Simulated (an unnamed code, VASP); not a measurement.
# Two plane-wave programs on Ge

INCAR

```
PREC     = Accurate       # precision mode
ENCUT    = 520            # plane-wave cutoff, eV
EDIFF    = 1E-7           # SCF threshold, eV
ISMEAR   = -1             # smearing method
SIGMA    = 0.1            # smearing width, eV
LREAL    = F              # projectors in reciprocal space
LASPH    = T              # aspherical terms in the spheres
NELM     = 80             # most SCF steps
ALGO     = Normal         # electronic algorithm
ISIF     = 2              # what is computed and relaxed
LWAVE    = F              # write WAVECAR
LCHARG   = F              # write CHGCAR
NBANDS   = 13             # bands
```

File KPOINTS:

```
Automatic mesh
0
Gamma
  13 13 13
```

The input POSCAR:

```
Ge
1.0
    2.6108722064      0.0000000000      0.0000000000
    0.0000000000      2.6108722064      0.0000000000
    0.0000000000      0.0000000000      2.6108722064
Ge
1
Direct
    0.0000000000      0.0000000000      0.0000000000
```

Input for the unnamed code:

```yaml
crystal:
  lattice:
    - [2.6108722064, 0.0, 0.0]
    - [0.0, 2.6108722064, 0.0]
    - [0.0, 0.0, 2.6108722064]
  atoms:
    - { symbol: Ge, position: [0.0, 0.0, 0.0] }
hamiltonian:
  xc: lda
  pseudopotentials:
    kind: paw
    paw:
      Ge: "pseudopotentials/Ge.paw"
basis:
  ecutwfc: 420
  fft_grid_basis: typed
kpoints:
  mp_grid: { grid: [13, 13, 13], shift: [0, 0, 0] }
magnetization:
  spin_polarized: false
scf:
  occupations: { method: fermi_dirac, width: 0.1 }
  lower_state_search: "off"
output:
  stress: true
  write_density: true
  write_potential: true
  elf: true
  volumetric_format: npy
```

Alike in both runs: task single point; functional LDA; k mesh 13 × 13 × 13; occupations fermi-dirac, width 0.1 eV; no spin polarisation.

|  | VASP | unnamed code |
| --- | --- | --- |
| version | VASP 6.6.1 | unnamed code |
| potentials or method | VASP PAW LDA potentials, release 64 (Ge_d), cutoff 520 eV | plane waves (420 eV) with PAW, scalar-relativistic |
| valence electrons in the cell | 14 | 14 |

VASP gave:

- pressure (GPa): 3.8

Problem. What did the unnamed code give for the same quantities?

Solution. Pressure (GPa): 3.7.

LDA's correlation is that of Perdew and Zunger in VASP and of Perdew and Wang (1992) in the unnamed code.

Time and hardware:

|  | unnamed code | VASP |
| --- | --- | --- |
| wall time | 0.89 s | not given |
| run on | 2 threads | 1 core |
| processor | Arm Neoverse V1 | Intel Xeon 6975P-C |
| launch command | `dft run input.yaml --threads 2 --pin off --max-ram 5120MiB --backend cpu --events-out ev --progress --plain --runs-dir out` | `mpirun -np 1 vasp_std > vasp.out` |

Each time is that of a single run on a host shared with other jobs, which can slow it. A run may also have computed things that aren't shown. The unnamed code was a development build. These times show the scale of the cost.
